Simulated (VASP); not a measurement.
## YbNbS2: single point with RPBE

YbNbS2:

```
Nb Yb S
1.0
     1.75175    3.03411    0.00000
    -1.75175    3.03411    0.00000
    -1.75175    1.01137    6.92821
Nb Yb S
1 1 2
Direct
  0.00000 0.00000 0.00000
  0.50000 0.00000 0.50000
  0.27400 0.45200 0.82200
  0.72600 0.54800 0.17800
```

```yaml
Program: VASP 6.6.1
Task: single point
Functional: RPBE
Potentials_or_basis: VASP PAW PBE potentials, release 64 (Nb_sv, Yb, S)
Cutoff: 520 eV
k_mesh: 6 × 6 × 6
Occupations: fermi-dirac, width 0.042 eV
Spin: no spin polarisation
```

The pressure is 17.2 GPa. The largest force is 4.305 eV/Å.

Forces on the atoms (eV/Å):
```
Nb   0.000  0.000  0.000
Yb   0.000  0.000  0.000
S    0.000  0.000 -4.305
S    0.000  0.000  4.305
```

Stress tensor (GPa, compression positive):
```
19.96  0.00  0.00
 0.00 19.96  0.00
 0.00  0.00 11.63
```

Levels at points of the mesh, in eV from the Fermi level:
| k point | band 22 | band 23 | band 24 | band 25 | band 26 | band 27 |
| --- | --- | --- | --- | --- | --- | --- |
| (0.00, 0.00, 0.00) | -0.61 | -0.61 | -0.54 | -0.54 | -0.54 | 1.25 |
| (0.50, 0.00, 0.00) | -0.57 | -0.57 | -0.46 | -0.27 | 0.67 | 0.94 |
| (0.00, 0.50, 0.00) | -0.57 | -0.55 | -0.55 | 0.60 | 0.83 | 0.94 |
| (0.00, 0.00, 0.50) | -0.64 | -0.64 | -0.55 | -0.55 | -0.54 | 0.64 |

It took 3.9 min on 1 thread of Intel(R) Xeon(R) 6975P-C (Granite Rapids) (shared host), peak memory 0.25 GiB.

Caveat: the PAW data sets were made with another functional, which shifts forces and pressure a little; spin-orbit coupling is left out, which moves the levels of the heavy elements; without U or exact exchange the f levels are misplaced, which can close gaps and shift moments and volumes. With open d or f shells a metallic result of RPBE can be an artefact of self-interaction; +U or a hybrid may open a gap.
